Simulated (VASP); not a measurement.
Crystal: AlAs5.

```
Al As
1.0
     0.00000    4.02793    4.02793
     4.02793    0.00000    4.02793
     4.02793    4.02793    0.00000
Al As
1 5
Direct
  0.00000 0.00000 0.00000
  0.37500 0.37500 0.87500
  0.37500 0.87500 0.37500
  0.87500 0.37500 0.37500
  0.37500 0.37500 0.37500
  0.75000 0.75000 0.75000
```

The cell was generated, and may not be a known phase.

* Program: VASP 6.6.1
* Task: relaxation of cell and atoms
* Functional: PBE
* Potentials or basis: VASP PAW PBE potentials, release 64 (Al, As)
* Cutoff: 500 eV
* k mesh: 4 × 4 × 4
* Occupations: gaussian, width 0.1 eV
* Spin: no spin polarisation

At the start: pressure -5.1 GPa; volume 21.78 Å³/atom.

Problem. Where does the relaxation end?

Solution. Over 5 steps the energy falls by 31.6 meV/atom and the volume is 20.00 Å³/atom (-8.2 %); space group F-43m (No. 216, to 0.1 Å) before and after.

The path:
```csv
step,energy change (eV),largest force (eV/Å),pressure (GPa),volume (Å³)
1,0.0000,0.1204,-5.09,130.70
2,-0.1835,0.0439,1.10,118.05
3,-0.1893,0.0659,0.03,119.76
4,-0.1892,0.0684,-0.09,119.98
5,-0.1899,0.0394,-0.09,119.99
```

Final structure:
```cif
data_structure
_symmetry_space_group_name_H-M 'P 1'
_symmetry_Int_Tables_number 1
_cell_length_a 5.5363
_cell_length_b 5.5363
_cell_length_c 5.5363
_cell_angle_alpha 60.000
_cell_angle_beta 60.000
_cell_angle_gamma 60.000
_cell_volume 119.99
loop_
_atom_site_label
_atom_site_type_symbol
_atom_site_fract_x
_atom_site_fract_y
_atom_site_fract_z
_atom_site_occupancy
Al1 Al 0.00000 0.00000 0.00000 1
As1 As 0.37558 0.37558 0.87327 1
As2 As 0.37558 0.87327 0.37558 1
As3 As 0.87327 0.37558 0.37558 1
As4 As 0.37558 0.37558 0.37558 1
As5 As 0.75000 0.75000 0.75000 1
```

Cost: the PBE cell relaxation behind this (6 atoms in its input) took 1.9 min of wall time on one MPI rank of Intel Xeon 8481C. The command was `mpirun -np 1 vasp_std > vasp.out`. The host was shared, so the time is rough.
